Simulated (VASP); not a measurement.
Input of a VASP 6.6.1 run:

Contents of INCAR:

```
PREC = Accurate
ENCUT = 520
EDIFF = 1E-7
ISMEAR = -1
SIGMA = 0.05
LREAL = False
LASPH = True
NELM = 100
ALGO = Normal
ISIF = 2
LWAVE = False
LCHARG = False
GGA = PS
NBANDS = 55
```

The input KPOINTS:

```
regular mesh
0
Gamma
  10 10 2
```

Contents of POSCAR:

```
Ti3C2
1.0
    3.0666049652      0.0000000000      0.0000000000
   -1.5333024826      2.6557578032      0.0000000000
    0.0000000000      0.0000000000     15.1171500700
Ti C
6 4
Direct
    0.0000000000      0.0000000000      0.5000000000
    0.0000000000      0.0000000000      0.0000000000
    0.3333333333      0.6666666667      0.6561222900
    0.6666666667      0.3333333333      0.1561222900
    0.6666666667      0.3333333333      0.3438777100
    0.3333333333      0.6666666667      0.8438777100
    0.3333333333      0.6666666667      0.0858962400
    0.6666666667      0.3333333333      0.5858962400
    0.3333333333      0.6666666667      0.4141037600
    0.6666666667      0.3333333333      0.9141037600
```

Potentials or basis: VASP PAW PBE potentials, release 64 (Ti_sv, C).

Command:

```console
$ cat potpaw_PBE.64/Ti_sv/POTCAR potpaw_PBE.64/C/POTCAR > POTCAR
$ mpirun -np 1 vasp_std > vasp.out
```

**Question.** Estimate the pressure.

**Answer.** -4.6 GPa.

**Question.** What does it give for the band gap on the k mesh?

**Answer.** Zero (bands 44 and 45 overlap by 0.56 eV).

Forces in eV/Å, atoms in the order of the input:
```
Ti   0.000  0.000  0.000
Ti   0.000  0.000  0.000
Ti   0.000  0.000 -0.304
Ti   0.000  0.000 -0.304
Ti   0.000  0.000  0.304
Ti   0.000  0.000  0.304
C    0.000  0.000 -0.008
C    0.000  0.000 -0.008
C    0.000  0.000  0.008
C    0.000  0.000  0.008
```

Caveat: the cell stands under tension; the PAW data sets were made with another functional, which shifts forces and pressure a little.

Run time: the PBEsol single point behind this (10 atoms in its input) took 1.8 min on one MPI rank of Intel Xeon 6975P-C (Granite Rapids). The host was shared, so the time is rough.
